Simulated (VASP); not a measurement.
# Ti7SnO16 (P1) in VASP: single point with PBEsol

Aim: the single point of Ti7SnO16 with PBEsol.

Everything below comes from runs of VASP 6.6.1. Logs are shortened: lines on timing, memory, paths and dates and some standing lists are left out, and cuts for length are marked.

## (1) The cell of the first run

The typed cell holds 72 atoms: a = 9.225 Å, b = 9.225 Å, c = 8.915 Å, α = 90.00°, β = 90.00°, γ = 90.00°.

## (2) Single point, PBEsol

INCAR

```
PREC = Accurate
ENCUT = 520
EDIFF = 1E-7
ISMEAR = -1
SIGMA = 0.05
LREAL = Auto
LASPH = T
NELM = 60
ALGO = Normal
ISIF = 2
LWAVE = F
LCHARG = F
GGA = PS
NBANDS = 333
ISYM = 0
```

KPOINTS

```
Automatic mesh
0
Gamma
  1 1 1
  0.25 0.25 0.25
```

POSCAR

```
Ti7SnO16
1.0
    9.2254600000      0.0000000000      0.0000000000
    0.0000000000      9.2254600000      0.0000000000
    0.0000000000      0.0000000000      8.9149750000
Ti Sn O
21 3 48
Direct
    0.0013560000      0.9987530000      0.0000520000
    0.9973540000      0.9948270000      0.3336980000
    0.0021310000      0.0023420000      0.6685100000
    0.0008550000      0.4979560000      0.9986320000
    0.0020830000      0.5012580000      0.3323290000
    0.9986620000      0.5010990000      0.6650220000
    0.5021720000      0.0011730000      0.0000110000
    0.5010430000      0.0011800000      0.3370040000
    0.4969760000      0.5000520000      0.9965030000
    0.4980350000      0.4991630000      0.3289780000
    0.4989790000      0.4995370000      0.6654020000
    0.2490690000      0.2482850000      0.1669570000
    0.2511580000      0.2491390000      0.4999160000
    0.2527210000      0.2472520000      0.8292030000
    0.2452020000      0.7502030000      0.1677100000
    0.2504120000      0.7501660000      0.5006080000
    0.2514850000      0.7516260000      0.8340820000
    0.7510090000      0.2503130000      0.1697990000
    0.7481690000      0.2524300000      0.8369920000
    0.7520050000      0.7485390000      0.1651800000
    0.7492510000      0.7454920000      0.8315550000
    0.4975730000      0.0018150000      0.6659030000
    0.7471850000      0.2522490000      0.4945070000
    0.7506320000      0.7526050000      0.4972010000
    0.1508620000      0.1511660000      0.0015480000
    0.1493140000      0.1512430000      0.3384120000
    0.1530170000      0.1556750000      0.6670220000
    0.1515590000      0.6528720000      0.0003430000
    0.1554090000      0.6522230000      0.3342780000
    0.1512180000      0.6494800000      0.6667640000
    0.6537440000      0.1489730000      0.9996090000
    0.6508790000      0.1507580000      0.3319710000
    0.6544850000      0.1528130000      0.6638760000
    0.6565770000      0.6526300000      0.0028010000
    0.6546520000      0.6515740000      0.3368820000
    0.6513850000      0.6537530000      0.6700930000
    0.3478800000      0.3481640000      0.0006700000
    0.3515900000      0.3484290000      0.3385620000
    0.3472510000      0.3496330000      0.6661640000
    0.3481600000      0.8490000000      0.0004700000
    0.3498790000      0.8432760000      0.3325060000
    0.3441450000      0.8436360000      0.6669020000
    0.8483670000      0.3447520000      0.9994870000
    0.8479140000      0.3456880000      0.3351240000
    0.8478790000      0.3490780000      0.6637940000
    0.8478290000      0.8453990000      0.9988670000
    0.8481560000      0.8470810000      0.3326450000
    0.8469440000      0.8469390000      0.6653310000
    0.0977370000      0.4041500000      0.1670190000
    0.0991530000      0.4016170000      0.4962940000
    0.0963460000      0.4069950000      0.8365420000
    0.0975340000      0.8997260000      0.1664990000
    0.0996180000      0.9028310000      0.4992730000
    0.0976580000      0.9052090000      0.8298960000
    0.5966870000      0.4053590000      0.1666600000
    0.5994780000      0.3994440000      0.4977120000
    0.5942540000      0.4050200000      0.8355850000
    0.6004110000      0.8996930000      0.1630960000
    0.5995410000      0.9018470000      0.4970920000
    0.5982220000      0.9037930000      0.8343920000
    0.4001050000      0.1000200000      0.1658350000
    0.4031980000      0.1010880000      0.5041820000
    0.4025370000      0.0979810000      0.8367450000
    0.4013990000      0.6000080000      0.1648330000
    0.4019720000      0.5985090000      0.5014270000
    0.4071290000      0.5978370000      0.8381180000
    0.9022100000      0.0984130000      0.1697230000
    0.8998000000      0.0941010000      0.4942950000
    0.9025960000      0.0983130000      0.8347640000
    0.9065540000      0.6019960000      0.1647640000
    0.9013110000      0.5975470000      0.4986960000
    0.9033090000      0.5995110000      0.8323710000
```

Potentials or basis: VASP PAW PBE potentials, release 64 (Ti_sv, Sn_d, O).

On the command line:

```bash
$ cat potpaw_PBE.64/Ti_sv/POTCAR potpaw_PBE.64/Sn_d/POTCAR potpaw_PBE.64/O/POTCAR > POTCAR
$ mpirun -np 1 vasp_std > vasp.out
```

OUTCAR:

```text
PREC = Accurate
   ENCUT = 520
   EDIFF = 1E-7
   ISMEAR = -1
   LREAL = Auto
   LASPH = T
   NELM = 60
   ISIF = 2
   GGA = PS
   ISYM = 0

 ion  position               nearest neighbor table
   1  0.001  0.999  0.000-  52 1.96  54 1.96  69 1.96  25 1.97  67 1.99  46 2.00
   2  0.997  0.995  0.334-  68 1.92  47 1.94  53 1.95  67 1.95  52 1.96  26 2.01
   3  0.002  0.002  0.669-  54 1.91  69 1.96  53 1.98  27 1.98  68 2.00  48 2.03
   4  0.001  0.498  0.999-  51 1.89  49 1.95  70 1.97  72 1.97  28 1.99  43 1.99
   5  0.002  0.501  0.332-  49 1.94  50 1.95  71 1.96  70 1.97  29 1.99  44 2.02
   6  0.999  0.501  0.665-  71 1.95  72 1.96  30 1.96  45 1.98  51 1.98  50 1.99
   7  0.502  0.001  0.000-  63 1.94  60 1.94  58 1.95  31 1.95  61 1.98  40 2.00  22 2.98
   8  0.501  0.001  0.337-  59 1.92  32 1.95  62 1.97  61 2.01  41 2.02  58 2.03  22 2.93
   9  0.497  0.500  0.997-  66 1.87  57 1.91  37 1.96  64 1.97  55 1.98  34 2.04
  10  0.498  0.499  0.329-  55 1.92  38 1.94  64 1.95  56 2.00  65 2.00  35 2.02
  11  0.499  0.500  0.665-  65 1.94  57 1.96  39 1.97  66 1.98  56 1.99  36 2.00
  12  0.249  0.248  0.167-  25 1.95  61 1.95  37 1.97  26 2.00  49 2.00  38 2.02
  13  0.251  0.249  0.500-  38 1.94  26 1.94  27 1.94  62 1.96  39 1.96  50 1.99
  14  0.253  0.247  0.829-  27 1.91  39 1.94  63 1.95  37 1.99  25 2.01  51 2.06
  15  0.245  0.750  0.168-  29 1.93  52 1.94  28 1.94  41 1.96  40 1.99  64 2.00
  16  0.250  0.750  0.501-  42 1.92  29 1.95  41 1.96  30 1.97  65 1.98  53 1.98
  17  0.251  0.752  0.834-  42 1.92  40 1.95  28 1.97  30 1.99  54 2.01  66 2.02
[... 56 lines left out ...]
  71  0.901  0.598  0.499-   6 1.95   5 1.96  24 1.99
  72  0.903  0.600  0.832-   6 1.96  21 1.96   4 1.97

IMPORTANT INFORMATION: All symmetrisations will be switched off!
NOSYMM: (Re-)initialisation of all symmetry stuff for point group C_1.

----------------------------------------------------------------------------------------

                                     Primitive cell

  volume of cell :     758.7456

  direct lattice vectors                    reciprocal lattice vectors
     9.225460000  0.000000000  0.000000000     0.108395679  0.000000000  0.000000000
     0.000000000  9.225460000  0.000000000     0.000000000  0.108395679  0.000000000
     0.000000000  0.000000000  8.914975000     0.000000000  0.000000000  0.112170814

  length of vectors
     9.225460000  9.225460000  8.914975000     0.108395679  0.108395679  0.112170814

  position of ions in fractional coordinates (direct lattice)
     0.001356000  0.998753000  0.000052000
     0.997354000  0.994827000  0.333698000
     0.002131000  0.002342000  0.668510000
     0.000855000  0.497956000  0.998632000
     0.002083000  0.501258000  0.332329000
     0.998662000  0.501099000  0.665022000
[... 64 lines left out ...]
     0.901311000  0.597547000  0.498696000
[... 137 lines left out ...]
   PSTRESS=    0.0 pullay stress
   NELECT =     582.0000    total number of electrons
   NUPDOWN=      -1.0000    fix difference up-down
   EMIN   =  10.00;   EMAX   =-10.00  energy-range for DOS
   EFERMI =   0.00;   METHOD = LEGACY
   ISMEAR =    -1;   SIGMA  =   0.05  broadening in eV -4-tet -1-fermi 0-gaus
   EFERMI_NEDOS =   21; number of points for ismear=-14 and -15
   IALGO  =     38    algorithm
   IMIX   =      4    mixing-type and parameters
     AMIX     =   0.40;   BMIX     =  1.00
     AMIX_MAG =   1.60;   BMIX_MAG =  1.00
  volume/ion in A,a.u.               =      10.54        71.11
  Fermi-wavevector in a.u.,A,eV,Ry     =   1.498593  2.831931 30.555714  2.245782
  Thomas-Fermi vector in A             =   2.610332
   LORBIT       =      0    0 simple, 1 ext, 2 COOP (PROOUT), +10 PAW based schemes
   GGA     = PS    functional components
   LHFCALC =     F    Hartree Fock is set to
   AEXX    =    0.0000 exact exchange contribution
   IVDW    =     0    specifies the selected vdW correction
   LEPSILON=     F    determine dielectric tensor
   LRPA    =     F    only Hartree local field effects (RPA)
 non-spin polarized calculation
  energy-cutoff  :      520.00
  volume of cell :      758.75
 maximum number of plane-waves:     20438
 NGX is ok and might be reduce to    70

 number of electron     581.9999998 magnetization

 Free energy of the ion-electron system (eV)
  ---------------------------------------------------
  ext. energy  EPLUGINS =         0.00000000
  ---------------------------------------------------
  free energy    TOTEN  =      -645.21727582 eV

  energy without entropy =     -645.21727582  energy(sigma->0) =     -645.21727582

 E-fermi :   5.8823     XC(G=0): -11.7035

 val. band max:        4.8409652784   @ k =  -0.2500   0.2500   0.2500
 cond. band min:       6.9515678321   @ k =  -0.2500  -0.2500   0.2500
 fundamental gap:      2.1106025536
 Fermi energy:         5.8822985945

 k-point     1 :       0.2500    0.2500    0.2500
  band No.  band energies     occupation
      1     -51.9429      2.00000
      2     -51.8569      2.00000
      3     -51.8370      2.00000
      4     -51.7894      2.00000
      5     -51.7844      2.00000
      6     -51.7723      2.00000
[... 1213 lines left out ...]
    302       7.3366      0.00000
    303       7.3536      0.00000
 [bands above 303 left out]

------------------------ aborting loop because EDIFF is reached ----------------------------------------

  FORCE on cell =-STRESS in cart. coord.  units (eV):
  Direction    XX          YY          ZZ          XY          YZ          ZX
  --------------------------------------------------------------------------------------
  -------------------------------------------------------------------------------------
  Total        8.9827256      9.0910315     14.9288941     -1.2261405     -0.3141824      1.2741902
  in kB       18.9680429     19.1967432     31.5240516     -2.5891347     -0.6634318      2.6905971
  external PRESSURE =      23.2296126 kB  Pullay stress =       0.0000000 kB

 VOLUME and BASIS-vectors are now :
 -----------------------------------------------------------------------------
  energy-cutoff  :      520.00
  volume of cell :      758.75
      direct lattice vectors                 reciprocal lattice vectors
     9.225460000  0.000000000  0.000000000     0.108395679  0.000000000  0.000000000
     0.000000000  9.225460000  0.000000000     0.000000000  0.108395679  0.000000000
     0.000000000  0.000000000  8.914975000     0.000000000  0.000000000  0.112170814

 POSITION                                       TOTAL-FORCE (eV/Angst)
 -----------------------------------------------------------------------------------
      0.01251      9.21396      0.00046        -0.535693      0.044080      0.067322
      9.20105      9.17774      2.97491        -0.067429      0.361086      0.239375
      0.01966      0.02161      5.95975        -0.967575     -0.335186     -0.362213
      0.00789      4.59387      8.90278         0.143088      0.338589     -0.093347
      0.01922      4.62434      2.96270        -0.085241     -0.043537      0.009968
      9.21312      4.62287      5.92865        -0.115109     -0.260476      0.133788
[... 64 lines left out ...]
      8.31501      5.51265      4.44586         1.448570     -1.351242      0.000616
      8.33344      5.53076      7.42057        -0.017440     -0.239897      0.006581
 -----------------------------------------------------------------------------------
    total drift:                                0.000443      0.013489      0.048646

  FREE ENERGIE OF THE ION-ELECTRON SYSTEM (eV)
  ---------------------------------------------------
  free  energy   TOTEN  =      -645.2172758222 eV

  energy  without entropy=     -645.2172758184  energy(sigma->0) =     -645.21727582
```

Wall time 87 min (1 thread of Intel Xeon Platinum 8375C at 2.90GHz (Ice Lake), shared host); peak memory 1.1 GiB.

Results:

```yaml
Free_energy: -645.2173 eV
Pressure: 2.3 GPa
Largest_force: 3.564 eV/Å
Band_gap_on_the_k_mesh: 2.11 eV
```

Forces in eV/Å, atoms in the order of the input:
```
Ti  -0.536  0.044  0.067
Ti  -0.067  0.361  0.239
Ti  -0.968 -0.335 -0.362
Ti   0.143  0.339 -0.093
Ti  -0.085 -0.044  0.010
Ti  -0.115 -0.260  0.134
Ti   0.219 -0.750  1.104
Ti  -0.159 -0.469 -1.735
Ti   0.020  0.135  0.781
Ti   0.294  0.574 -0.114
Ti   0.308  0.319 -0.456
Ti  -0.055 -0.116 -0.039
Ti  -0.495  0.395 -0.834
Ti  -0.131  0.473  0.809
Ti   0.542 -0.127 -0.234
Ti  -0.160 -0.326 -0.322
Ti  -0.241 -0.365  0.564
Ti   0.187  0.017 -1.051
Ti   0.206 -0.223 -0.196
Ti  -0.238 -0.135 -0.878
Ti   0.112  0.432  0.924
Sn   1.063 -0.844  1.022
Sn   1.003 -1.039  2.254
Sn   0.067 -0.764  1.289
O    0.265  0.285 -0.046
O    0.700  0.453 -0.377
O   -0.063 -0.201  0.151
O    0.168  0.146 -0.257
O   -0.368 -0.190  0.011
O    0.386  0.379  0.108
O    0.172  0.585  0.040
O   -1.322 -1.210 -2.056
O   -0.062  0.049  1.947
O   -0.285 -0.297 -0.234
O   -1.421 -1.357 -2.306
O   -1.050 -1.056  0.847
O   -0.307 -0.263  0.005
O   -0.528 -0.395 -0.375
O   -0.052 -0.168  0.393
O   -0.333 -0.192 -0.284
O    0.100  0.571  0.229
O   -0.285 -0.257  0.101
O   -0.215  0.125  0.153
O    1.524  1.578 -2.808
O    0.799  0.673  1.857
O    0.378  0.433  0.063
O    1.401  1.269 -1.945
O    1.344  1.346  1.837
O    0.109 -0.221  0.045
O   -0.239  0.269  0.183
O    0.368 -0.576 -0.299
O   -0.138  0.247 -0.145
O   -0.094  0.023  0.273
O    0.195 -0.195  0.190
O    0.356 -0.458  0.142
O   -2.380  2.444  0.396
O    0.591 -0.602 -0.313
O   -0.636  0.716  0.503
O   -1.151  1.043 -1.114
O    0.595 -0.797  1.182
O    0.311 -0.308  0.329
O   -1.026  0.787 -2.338
O   -1.270  1.230  1.019
O    0.138 -0.279  0.209
O    0.300 -0.249  0.193
O   -0.663  0.485 -0.679
O    0.032 -0.110 -0.378
O    1.160 -0.986  0.478
O    0.150 -0.073 -0.140
O    0.002 -0.397  0.323
O    1.449 -1.351  0.001
O   -0.017 -0.240  0.007
```

Stress tensor (GPa, compression positive):
```
 1.90 -0.26  0.27
-0.26  1.92 -0.07
 0.27 -0.07  3.15
```

Levels at points of the mesh, in eV from the valence-band top:
```csv
k point,band 289,band 290,band 291,band 292,band 293,band 294
"(0.25, 0.25, 0.25)",-0.38,-0.33,-0.01,2.12,2.16,2.19
```

Caveat: the PAW data sets were made with another functional, which shifts forces and pressure a little; spin-orbit coupling is left out, which moves the levels of the heavy elements; a shifted mesh leaves out Γ, where band edges can lie.
